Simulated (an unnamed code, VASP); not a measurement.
# HfH3: VASP beside the unnamed code

```
CELL_PARAMETERS angstrom
3.08455 0.00000 0.00000
0.00000 3.08455 0.00000
0.00000 0.00000 3.08455
ATOMIC_POSITIONS crystal
Hf 0.00000 0.00000 0.00000
H 0.00000 0.50000 0.50000
H 0.50000 0.00000 0.50000
H 0.46758 0.50000 0.00000
```

Alike in both runs: task single point; functional PBEsol; k mesh 8 × 8 × 8; occupations fermi-dirac, width 0.1 eV; no spin polarisation.

|  | VASP | unnamed code |
| --- | --- | --- |
| version | VASP 6.6.1 | unnamed code |
| potentials or method | VASP PAW PBE potentials, release 64 (Hf_pv, H), cutoff 520 eV | plane waves, PAW |
| valence electrons in the cell | 13 | 29 |

|  | VASP | unnamed code | unnamed code less VASP |
| --- | --- | --- | --- |
| rms of the force components (eV/Å) | 0.102 | 0.101 | -0.0009 |

VASP's potentials were made for PBE, not for PBEsol. Atom by atom the forces differ by 0.001 eV/Å (rms over components). VASP's potentials hold 13 valence electrons a cell and the unnamed code's 29, so a difference there can come from the potentials and not from the codes.

Spin-orbit coupling is off throughout.
